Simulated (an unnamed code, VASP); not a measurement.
## Two plane-wave programs on InP

Contents of INCAR:

```
SYSTEM = InP
PREC = Accurate
ENCUT = 400
EDIFF = 1E-6
ISMEAR = 0
SIGMA = 0.02
LREAL = .FALSE.
LASPH = .TRUE.
NELM = 120
ALGO = Normal
ISIF = 2
LWAVE = .FALSE.
LCHARG = .FALSE.
LDIPOL = .TRUE.
IDIPOL = 3
DIPOL = 0.5 0.5 0.500
GGA = PE
NBANDS = 16
GGA_COMPAT = .FALSE.
NELMDL = -8
```

KPOINTS

```
regular mesh
0
G
  9 9 1
  0 0 0
```

The input POSCAR:

```
InP
1.0
    4.4340000000      0.0000000000      0.0000000000
   -2.2170000000      3.8399566404      0.0000000000
    0.0000000000      0.0000000000     28.0000000000
In P
1 1
Direct
    0.3333333333      0.6666666667      0.5076607143
    0.6666666667      0.3333333333      0.4923392857
```

Input for the unnamed code:

```yaml
crystal:
  lattice:
    - [4.434, 0.0, 0.0]
    - [-2.217, 3.8399566404, 0.0]
    - [0.0, 0.0, 28.0]
  atoms:
    - { symbol: In, position: [0.3333333333, 0.6666666667, 0.5076607143] }
    - { symbol: P, position: [0.6666666667, 0.3333333333, 0.4923392857] }
  periodic: [true, true, false]
basis:
  ecutwfc: 420
kpoints:
  mp_grid: { grid: [9, 9, 1] }
hamiltonian:
  xc: pbe
  pseudopotentials: { kind: paw, paw: { folder: soft_1 } }
scf:
  occupations: { method: gaussian, width: 0.02 }
output:
  forces: true
  stress: true
  eigenvalues: true
```

Alike in both runs: task single point; functional PBE; k mesh 9 × 9 × 1; occupations gaussian, width 0.02 eV; no spin polarisation.

|  | VASP | unnamed code |
| --- | --- | --- |
| version | VASP 6.6.1 | unnamed code |
| potentials or method | VASP PAW PBE potentials, release 64 (In_d, P) | scalar-relativistic, plane waves, PAW |
| plane-wave cutoff (eV) | 400 | 420 |
| valence electrons in the cell | 18 | 18 |

VASP gave:

```
gap on the k mesh at the Fermi level (eV) : 0.14
least direct gap on the mesh (eV)         : 0.64
rms of the force components (eV/Å)        : 0.035
```

Problem. What did the unnamed code give for the same quantities?

Solution. gap on the k mesh at the Fermi level (eV): 0.13; least direct gap on the mesh (eV): 0.64; rms of the force components (eV/Å): 0.035.

Atom by atom the forces differ by 0.000 eV/Å (rms over components).

How long it took:

- unnamed code: 10 s of wall time on 1 thread of an Arm Neoverse V1, started by `dft run input.yaml --threads 1 --pin off --max-ram 3072MiB --backend cpu --events-out ev --progress --plain --runs-dir out`.

Each run was timed once on a shared host, so it is rough. A run may also have computed things that aren't shown. The unnamed code was a development build.
